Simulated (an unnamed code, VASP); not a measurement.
One calculation of CoPtO2, two programs

```
Co Pt O
1.0
     1.39182    0.80357    5.84981
    -1.39182    0.80357    5.84981
     0.00000   -1.60714    5.84981
Co Pt O
1 1 2
Direct
  0.50000 0.50000 0.50000
  0.00000 0.00000 0.00000
  0.88770 0.88770 0.88770
  0.11230 0.11230 0.11230
```

Alike in both runs: functional LDA; k mesh 18 × 18 × 18; occupations gaussian, width 0.1 eV; no spin polarisation.

The unnamed code relaxed the structure, and its values are those at the end. VASP's run is a single point on that final structure, the one shown.

```csv
,VASP,unnamed code
version,VASP 6.6.1,unnamed code
potentials or method,"VASP PAW LDA potentials, release 64 (Co, Pt, O)","scalar-relativistic, plane waves, PAW"
plane-wave cutoff (eV),520,420
valence electrons in the cell,31,47
```

VASP gave:

* gap on the k mesh at the Fermi level (eV): none
* pressure (GPa): 1.0

Q: Estimate the unnamed code's values.

A: gap on the k mesh at the Fermi level (eV): none; pressure (GPa): 0.0.

LDA's correlation is that of Perdew and Zunger in VASP and of Perdew and Wang (1992) in the unnamed code. A gap of «none» marks a metal or a gap that the smearing closes. VASP's potentials hold 31 valence electrons a cell and the unnamed code's 47, so a difference there can come from the potentials and not from the codes.

Spin-orbit coupling is off throughout.

Run times:

- unnamed code: 8.4 min of wall time on 1 thread of an Intel Xeon at 2.5 GHz (Skylake/Cascade Lake), started by `dft run input.yaml --threads 1 --pin off --max-ram 2560MiB --backend cpu --events-out ev --progress --plain --runs-dir out`.

Each time is that of a single run on a shared host, so it is rough. The unnamed code's time covers its whole relaxation, of 7 steps. The unnamed code was a development build. These times show the scale of the cost.
